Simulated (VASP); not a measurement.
# TiSi2 (Immm) in VASP: a series of runs

Aim: see how the results for TiSi2 move with the level of theory and the settings. Levels: BLYP, PBEsol. Tasks: relaxation of cell and atoms, single point.

Program: VASP 6.6.1. These are calculated values, not measurements. Logs are shortened: lines on timing, memory, paths and dates and some standing lists are left out, and cuts for length are marked.

**1. The cell of the first run**

The structure is orthorhombic, space group Immm (No. 71). Conventional cell: a = 2.946 Å, b = 3.424 Å, c = 8.424 Å, α = 90.00°, β = 90.00°, γ = 90.00°. Ti (site symmetry mmm) has 10 Si at 2.67 to 2.78 Å and 4 Ti at 2.95 to 3.42 Å within 3.5 Å. Within 3.5 Å of Si (site symmetry mm2) lie 9 Si at 2.63 to 3.42 Å and 5 Ti at 2.67 to 2.78 Å.

**2. Relaxation of cell and atoms, BLYP**

File INCAR:

```
SYSTEM = TiSi2
  PREC = Accurate
  ENCUT = 600
  EDIFF = 1E-7
  ISMEAR = -1
  SIGMA = 0.05
  LREAL = .False.
  LASPH = .True.
  NELM = 100
  ALGO = Normal
  ISIF = 3
  LWAVE = .False.
  LCHARG = .False.
  GGA = B5
  ALDAX = 1.0
  AGGAX = 1.0
  AGGAC = 1.0
  ALDAC = 0.0
  IBRION = 2
  NSW = 60
  EDIFFG = -0.01
```

File KPOINTS:

```
regular mesh
0
Gamma
  12 12 12
  0 0 0
```

File POSCAR:

```
TiSi2
1.0
   -1.4728720000      1.7121300000      4.2120830000
    1.4728720000     -1.7121300000      4.2120830000
    1.4728720000      1.7121300000     -4.2120830000
Ti Si
1 2
Direct
    0.0000000000      0.0000000000      0.0000000000
    0.6700780000      0.6700780000      0.0000000000
    0.3299220000      0.3299220000      0.0000000000
```

Potentials or basis: VASP PAW PBE potentials, release 64 (Ti_sv, Si).

Run with:

```bash
$ cat potpaw_PBE.64/Ti_sv/POTCAR potpaw_PBE.64/Si/POTCAR > POTCAR
$ mpirun -np 1 vasp_std > vasp.out
```

OUTCAR:

```text
SYSTEM = TiSi2
   PREC = Accurate
   ENCUT = 600
   EDIFF = 1E-7
   ISMEAR = -1
   LREAL = .False.
   LASPH = .True.
   NELM = 100
   ISIF = 3
   GGA = B5
   IBRION = 2
   NSW = 60
   EDIFFG = -0.01

 ion  position               nearest neighbor table
   1  0.000  0.000  0.000-   2 2.67   2 2.67   2 2.67   3 2.67   2 2.67   3 2.67   3 2.67   3 2.67
                             2 2.78   3 2.78
   2  0.670  0.670  0.000-   3 2.63   3 2.63   3 2.63   3 2.63   1 2.67   1 2.67   1 2.67   1 2.67
                             1 2.78   3 2.87
   3  0.330  0.330  0.000-   2 2.63   2 2.63   2 2.63   2 2.63   1 2.67   1 2.67   1 2.67   1 2.67
                             1 2.78   2 2.87

  LATTYP: Found a body centered orthorhombic cell.
 ALAT       =     2.9457440000
 B/A-ratio  =     1.1624431723
 C/A-ratio  =     2.8597753233

  Lattice vectors:

 A1 = (  -1.4728720000,   1.7121300000,   4.2120830000)
 A2 = (   1.4728720000,  -1.7121300000,   4.2120830000)
 A3 = (   1.4728720000,   1.7121300000,  -4.2120830000)

Analysis of symmetry for initial positions (statically):
=====================================================================
 Subroutine PRICEL returns:
 Original cell was already a primitive cell.

 Routine SETGRP: Setting up the symmetry group for a
 body centered orthorhombic supercell.

 Subroutine GETGRP returns: Found  8 space group operations
 (whereof  8 operations were pure point group operations)
 out of a pool of  8 trial point group operations.

The static configuration has the point symmetry D_2h.

Analysis of symmetry for dynamics (positions and initial velocities):
=====================================================================
 Subroutine PRICEL returns:
 Original cell was already a primitive cell.

 Routine SETGRP: Setting up the symmetry group for a
 body centered orthorhombic supercell.

 Subroutine GETGRP returns: Found  8 space group operations
 (whereof  8 operations were pure point group operations)
 out of a pool of  8 trial point group operations.

The dynamic configuration has the point symmetry D_2h.

 Subroutine INISYM returns: Found  8 space group operations
 (whereof  8 operations are pure point group operations),
 and found     1 'primitive' translations

----------------------------------------------------------------------------------------

                                     Primitive cell

  volume of cell :      42.4873

  direct lattice vectors                    reciprocal lattice vectors
    -1.472872000  1.712130000  4.212083000     0.000000000  0.292033899  0.118706113
     1.472872000 -1.712130000  4.212083000     0.339472812  0.000000000  0.118706113
     1.472872000  1.712130000 -4.212083000     0.339472812  0.292033899  0.000000000

  length of vectors
     4.779370698  4.779370698  4.779370698     0.315237909  0.359628880  0.447800836

  position of ions in fractional coordinates (direct lattice)
     0.000000000  0.000000000  0.000000000
     0.670078000  0.670078000  0.000000000
     0.329922000  0.329922000  0.000000000

  ion indices of the primitive-cell ions
   primitive index   ion index
                 1           1
                 2           2
                 3           3

----------------------------------------------------------------------------------------

 KPOINTS: regular mesh

Automatic generation of k-mesh.
 Grid dimensions read from file:
 generate k-points for:   12   12   12

 Generating k-lattice:

  Cartesian coordinates                     Fractional coordinates (reciprocal lattice)
     0.000000000  0.024336158  0.009892176     0.083333333  0.000000000 -0.000000000
     0.028289401  0.000000000  0.009892176     0.000000000  0.083333333  0.000000000
     0.028289401  0.024336158  0.000000000    -0.000000000  0.000000000  0.083333333

  Length of vectors
     0.026269826  0.029969073  0.037316736

  Shift w.r.t. Gamma in fractional coordinates (k-lattice)
     0.000000000  0.000000000  0.000000000

 Subroutine IBZKPT returns following result:
 ===========================================

 Found    280 irreducible k-points:

 Following reciprocal coordinates:
            Coordinates               Weight
  0.000000  0.000000  0.000000      1.000000
  0.083333  0.000000 -0.000000      4.000000
  0.166667 -0.000000  0.000000      4.000000
  0.250000  0.000000 -0.000000      4.000000
  0.333333  0.000000  0.000000      4.000000
  0.416667 -0.000000  0.000000      4.000000
[... 16 lines left out ...]
  0.250000  0.166667 -0.000000      8.000000
  0.333333  0.166667  0.000000      8.000000
 [... further k-points ...]
   k-points           NKPTS =    280   k-points in BZ     NKDIM =    280   number of bands    NBANDS=     14
   number of dos      NEDOS =    301   number of ions     NIONS =      3
   total plane-waves  NPLWV =  64000
   dimension x,y,z NGX =    40 NGY =   40 NGZ =   40
   dimension x,y,z NGXF=    80 NGYF=   80 NGZF=   80
   ions per type =               1   2
   NGX,Y,Z   is equivalent  to a cutoff of  13.91, 13.91, 13.91 a.u.
   NGXF,Y,Z  is equivalent  to a cutoff of  27.83, 27.83, 27.83 a.u.
 SYSTEM =  TiSi2
   PREC   = accura    normal or accurate (medium, high low for compatibility)
   ISTART =      0    job   : 0-new  1-cont  2-samecut
   ICHARG =      2    charge: 1-file 2-atom 10-const
   ISPIN  =      1    spin polarized calculation?
   LNONCOLLINEAR =      F non collinear calculations
   LSORBIT =      F    spin-orbit coupling
   LASPH  =      T    aspherical Exc in radial PAW
   ENCUT  =  600.0 eV  44.10 Ry    6.64 a.u.   9.55  9.55  9.55*2*pi/ulx,y,z
   NELM   =    100;   NELMIN=  2; NELMDL= -5     # of ELM steps
   EDIFF  = 0.1E-06   stopping-criterion for ELM
   LREAL  =      F    real-space projection
   EDIFFG = -.1E-01   stopping-criterion for IOM
   NSW    =     60    number of steps for IOM
   IBRION =      2    ionic relax: 0-MD 1-quasi-New 2-CG
   NFREE  =      1    steps in history (QN), initial steepest desc. (CG)
   ISIF   =      3    stress and relaxation
   ISYM   =      2    0-nonsym 1-usesym 2-fastsym
   POTIM  = 0.5000    time-step for ionic-motion
   TEBEG  =    0.0;   TEEND  =   0.0 temperature during run
   PSTRESS=    0.0 pullay stress
   NELECT =      20.0000    total number of electrons
   NUPDOWN=      -1.0000    fix difference up-down
   EMIN   =  10.00;   EMAX   =-10.00  energy-range for DOS
   EFERMI =   0.00;   METHOD = LEGACY
   ISMEAR =    -1;   SIGMA  =   0.05  broadening in eV -4-tet -1-fermi 0-gaus
   EFERMI_NEDOS =   21; number of points for ismear=-14 and -15
   IALGO  =     38    algorithm
   IMIX   =      4    mixing-type and parameters
     AMIX     =   0.40;   BMIX     =  1.00
     AMIX_MAG =   1.60;   BMIX_MAG =  1.00
  volume/ion in A,a.u.               =      14.16        95.57
  Fermi-wavevector in a.u.,A,eV,Ry     =   1.273499  2.406564 22.065925  1.621800
  Thomas-Fermi vector in A             =   2.406319
   LORBIT       =      0    0 simple, 1 ext, 2 COOP (PROOUT), +10 PAW based schemes
   GGA     = B5    functional components
   LHFCALC =     F    Hartree Fock is set to
   AEXX    =    0.0000 exact exchange contribution
   IVDW    =     0    specifies the selected vdW correction
   LEPSILON=     F    determine dielectric tensor
   LRPA    =     F    only Hartree local field effects (RPA)
 conjugate gradient relaxation of ions
 non-spin polarized calculation
  energy-cutoff  :      600.00
  volume of cell :       42.49
 maximum number of plane-waves:      1438
 NGX is ok and might be reduce to    40

--------------------------------------- Ionic step        1  -------------------------------------------

 number of electron      20.0000000 magnetization

 Free energy of the ion-electron system (eV)
  ---------------------------------------------------
  ext. energy  EPLUGINS =         0.00000000
  ---------------------------------------------------
  free energy    TOTEN  =       -16.34951027 eV

  energy without entropy =      -16.33770935  energy(sigma->0) =      -16.34360981

 E-fermi :  10.4596     XC(G=0): -11.0831

 val. band max:       10.4571872875   @ k =  -0.0833   0.4167   0.0000
 cond. band min:      10.4610024113   @ k =  -0.2500  -0.4167   0.0833
 fundamental gap:      0.0038151237
 Fermi energy:        10.4595760814

 k-point     1 :       0.0000    0.0000    0.0000
  band No.  band energies     occupation
      1     -45.6442      2.00000
      2     -22.1362      2.00000
      3     -22.1124      2.00000
      4     -21.8598      2.00000
      5      -2.0346      2.00000
      6       5.8316      2.00000
      7       6.2721      2.00000
      8       8.2951      2.00000
      9       9.8543      1.99999
     10      11.1852      0.00000
     11      12.6361      0.00000
     12      12.7881      0.00000
     13      13.6140      0.00000
     14      14.1427      0.00000
[... 610 lines left out ...]
  energy  without entropy=      -16.3997674184  energy(sigma->0) =      -16.40601270

--------------------------------------- Ionic step        7  -------------------------------------------

 number of electron      20.0000000 magnetization

 Free energy of the ion-electron system (eV)
  ---------------------------------------------------
  ext. energy  EPLUGINS =         0.00000000
  ---------------------------------------------------
  free energy    TOTEN  =       -16.41235176 eV

  energy without entropy =      -16.39995406  energy(sigma->0) =      -16.40615291

 E-fermi :   9.6777     XC(G=0): -10.8092

 val. band max:        9.6647524473   @ k =  -0.4167   0.1667  -0.0000
 cond. band min:       9.6856142164   @ k =   0.5000  -0.4167   0.4167
 fundamental gap:      0.0208617691
 Fermi energy:         9.6777486429

 k-point     1 :       0.0000    0.0000    0.0000
  band No.  band energies     occupation
      1     -46.5733      2.00000
      2     -23.0441      2.00000
      3     -23.0299      2.00000
      4     -22.8191      2.00000
      5      -2.3234      2.00000
      6       5.2846      2.00000
      7       5.5520      2.00000
      8       7.7403      2.00000
      9       9.1678      1.99993
     10      10.2868      0.00001
     11      11.7976      0.00000
     12      11.8420      0.00000
     13      12.5835      0.00000
     14      13.1453      0.00000
[... 421 lines left out ...]
  FREE ENERGIE OF THE ION-ELECTRON SYSTEM (eV)
  ---------------------------------------------------
  free  energy   TOTEN  =       -16.4123517625 eV

  energy  without entropy=      -16.3999540643  energy(sigma->0) =      -16.40615291

 reached required accuracy - stopping structural energy minimisation
```

It took 50 min on 1 thread of Intel Xeon 8259CL, shared host; peak memory 0.41 GiB.

Results:

| Quantity | Value |
| --- | --- |
| Free energy | -16.4124 eV |
| Relaxed volume | 15.07 Å³/atom |
| Relaxed cell | a = 4.858 Å, b = 4.858 Å, c = 4.858 Å, α = 143.68°, β = 137.85°, γ = 56.83° |
| Space group after relaxing (to 0.1 Å) | Immm (No. 71) |
| Energy gained by relaxing | 20.9 meV/atom |
| Ionic steps | 7 |
| Pressure after relaxing | 0.0 GPa |
| Band gap on the k mesh | zero (bands 10 and 11 overlap by 2.09 eV) |

The path:
```csv
step,energy change (eV),largest force (eV/Å),pressure (GPa),volume (Å³)
1,0.0000,0.0464,7.66,42.49
2,-0.0409,0.1263,-3.72,46.79
3,-0.0603,0.0969,-0.06,45.15
4,-0.0618,0.0690,-0.03,45.16
5,-0.0626,0.0282,0.01,45.18
6,-0.0627,0.0176,0.00,45.19
7,-0.0628,0.0008,-0.01,45.21
```

Final structure:
```cif
data_structure
_symmetry_space_group_name_H-M 'P 1'
_symmetry_Int_Tables_number 1
_cell_length_a 4.8583
_cell_length_b 4.8583
_cell_length_c 4.8583
_cell_angle_alpha 143.683
_cell_angle_beta 137.854
_cell_angle_gamma 56.825
_cell_volume 45.21
loop_
_atom_site_label
_atom_site_type_symbol
_atom_site_fract_x
_atom_site_fract_y
_atom_site_fract_z
_atom_site_occupancy
Ti1 Ti 0.00000 0.00000 0.00000 1
Si1 Si 0.66804 0.66804 0.00000 1
Si2 Si 0.33196 0.33196 0.00000 1
```

Caveat: the PAW data sets were made with another functional, which shifts forces and pressure a little.

**3. Single point, PBEsol**

File INCAR:

```
PREC = Accurate ; ENCUT = 520
EDIFF = 1E-6 ; ISMEAR = -1
SIGMA = 0.03 ; LREAL = False
LASPH = True ; NELM = 80
ALGO = Normal ; ISIF = 2
LWAVE = False ; LCHARG = False
GGA = PS ; NBANDS = 17
```

File KPOINTS:

```
regular mesh
0
Gamma
  7 7 7
```

POSCAR is that of step 2.

Potentials or basis: VASP PAW PBE potentials, release 64 (Ti_sv, Si).

Run with:

```bash
$ cat potpaw_PBE.64/Ti_sv/POTCAR potpaw_PBE.64/Si/POTCAR > POTCAR
$ mpirun -np 1 vasp_std > vasp.out
```

Run time: 47 s. Hardware: 1 thread of AMD EPYC 9R45 (Zen 5), shared host; peak memory 0.19 GiB.

Results (log left out):

- Free energy: -21.3146 eV
- Pressure: -3.3 GPa
- Largest force: 0.033 eV/Å
- Band gap on the k mesh: zero (bands 10 and 11 overlap by 2.22 eV)

Forces in eV/Å, atoms in the order of the input:
```
Ti   0.000  0.000  0.000
Si   0.000  0.000  0.033
Si   0.000  0.000 -0.033
```

Stress tensor (GPa, compression positive):
```
-0.46  0.00  0.00
 0.00 -5.41  0.00
 0.00  0.00 -3.99
```

Levels at points of the mesh, in eV from the Fermi level:
```tsv
k point	band 7	band 8	band 9	band 10	band 11	band 12	band 13	band 14
(0.00, 0.00, 0.00)	-4.07	-2.08	-0.59	0.82	2.11	2.43	3.19	3.82
```

Caveat: the cell stands under tension; the PAW data sets were made with another functional, which shifts forces and pressure a little.

(Continued in part 2 of 3.)

The gap in the log of VASP goes by the Fermi energy; the results here count the filled bands.